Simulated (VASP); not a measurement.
Wanted: the native input for a VASP 6.6.1 run.

```yaml
Task: single point
Functional: PBE
Potentials_or_basis: VASP PAW PBE potentials, release 64 (Si, Sb, Se)
Cutoff: 500 eV
k_mesh: 3 × 3 × 3
Occupations: gaussian, width 0.2 eV
Spin: no spin polarisation
Dipole_correction: no
Further_INCAR_settings: ALGO = Normal; EDIFF = 1e-06; NBANDS = 30
```

The structure of Si2Sb5Se lies in POSCAR:

```
Si2Sb5Se
1.0
   -4.2610875163      4.2610875163      3.0536450249
    4.2610875163     -4.2610875163      3.0536450249
    4.2610875163      4.2610875163     -3.0536450249
Si Sb Se
2 5 1
Direct
    0.2500000000      0.7500000000      0.5000000000
    0.7500000000      0.2500000000      0.5000000000
    0.1783013278      0.6802892140      0.8585905418
    0.6802892140      0.8216986722      0.5019878861
    0.3197107860      0.1783013278      0.4980121139
    0.8216986722      0.3197107860      0.1414094582
    0.5000000000      0.5000000000      0.0000000000
    0.0000000000      0.0000000000      0.0000000000
```

The cell was generated, and may not be a known phase.

These files were run (other wordings do the same):

INCAR

```
PREC     = Accurate       # precision mode
ENCUT    = 500            # plane-wave cutoff, eV
EDIFF    = 1E-6           # SCF threshold, eV
ISMEAR   = 0              # smearing method
SIGMA    = 0.2            # smearing width, eV
LREAL    = F              # projectors in reciprocal space
LASPH    = T              # aspherical terms in the spheres
NELM     = 120            # most SCF steps
ALGO     = Normal         # electronic algorithm
ISIF     = 2              # what is computed and relaxed
LWAVE    = F              # write WAVECAR
LCHARG   = F              # write CHGCAR
GGA      = PE             # functional
NBANDS   = 30             # bands
GGA_COMPAT= F
```

KPOINTS

```
regular mesh
0
Gamma
  3 3 3
```

Potentials or basis: VASP PAW PBE potentials, release 64 (Si, Sb, Se).

Run with:

```sh
$ cat potpaw_PBE.64/Si/POTCAR potpaw_PBE.64/Sb/POTCAR potpaw_PBE.64/Se/POTCAR > POTCAR
$ mpirun -np 1 vasp_std > vasp.out
```

It gave:

```
Pressure               : 0.0 GPa
Largest force          : 0.029 eV/Å
Band gap on the k mesh : zero (an odd number of electrons rules out a gap without spin polarisation)
```

Caveat: the k points lie up to 0.42 Å⁻¹ apart, too coarse for converged energies and pressures of a metal; spin-orbit coupling is left out, which moves the levels of the heavy elements; an odd number of electrons without spin polarisation forces a metal; a magnetic or distorted state may lie lower.

Run time: 81 s on 1 thread of AMD EPYC (Zen 3) (shared host), peak memory 0.32 GiB.
